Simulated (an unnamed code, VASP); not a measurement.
## Two plane-wave programs on Ta3Ti2N5

```xyz
10
Lattice="2.9353 0.0000 0.0000 -1.4677 2.5421 0.0000 0.0000 0.0000 14.1115" Properties=species:S:1:pos:R:3 pbc="T T T"
Ti    0.0000    0.0000    5.7167
Ti    0.0000    0.0000    8.3948
Ta    0.0000    0.0000    0.0000
Ta    0.0000    0.0000    2.9086
Ta    0.0000    0.0000   11.2030
N     1.4677    0.8474   12.6676
N     1.4677    0.8474    1.4439
N     1.4677    0.8474    4.2983
N     1.4677    0.8474    7.0558
N     1.4677    0.8474    9.8132
```

Alike in both runs: functional PBE; k mesh 6 × 6 × 2; occupations gaussian, width 0.1 eV; collinear spin.

The unnamed code relaxed the structure, and its values are those at the end. VASP's run is a single point on that final structure, the one shown.

|  | VASP | unnamed code |
| --- | --- | --- |
| version | VASP 6.6.1 | unnamed code |
| potentials or method | VASP PAW PBE potentials, release 64 (Ti_sv, Ta_pv, N) | scalar-relativistic, plane waves, PAW |
| plane-wave cutoff (eV) | 600 | 420 |
| valence electrons in the cell | 82 | 88 |

|  | VASP | unnamed code | unnamed code less VASP |
| --- | --- | --- | --- |
| gap on the k mesh at the Fermi level (eV) | none | none | - |
| pressure (GPa) | 0.1 | 0.0 | -0.12 |
| rms of the force components (eV/Å) | 0.079 | 0.005 | -0.0743 |
| net moment per atom (μB) | 0.00 | 0.13 | +0.134 |
| size of the moment on the site where the two differ most (μB) | 0.00 | 0.37 | +0.364 |

The net moments are unlike, so the other rows may belong to different states. Site moments also hang on the region over which each program counts them. A gap of «none» marks a metal or a gap that the smearing closes. VASP's potentials hold 82 valence electrons a cell and the unnamed code's 88, so a difference there can come from the potentials and not from the codes.

The k mesh is coarse, so the values compare programs but aren't converged. Spin-orbit coupling is off throughout.

How long it took:

- unnamed code: 30 s of wall time on 1 thread of an Intel Xeon 6975P-C (Granite Rapids), started by `dft run input.yaml --threads 1 --pin off --max-ram 2560MiB --backend cpu --events-out ev --progress --plain --runs-dir out`.

Each time is that of a single run on a shared host, so it is rough. The unnamed code's time covers its whole relaxation, of 3 steps. The unnamed code was a development build. These times show the scale of the cost.
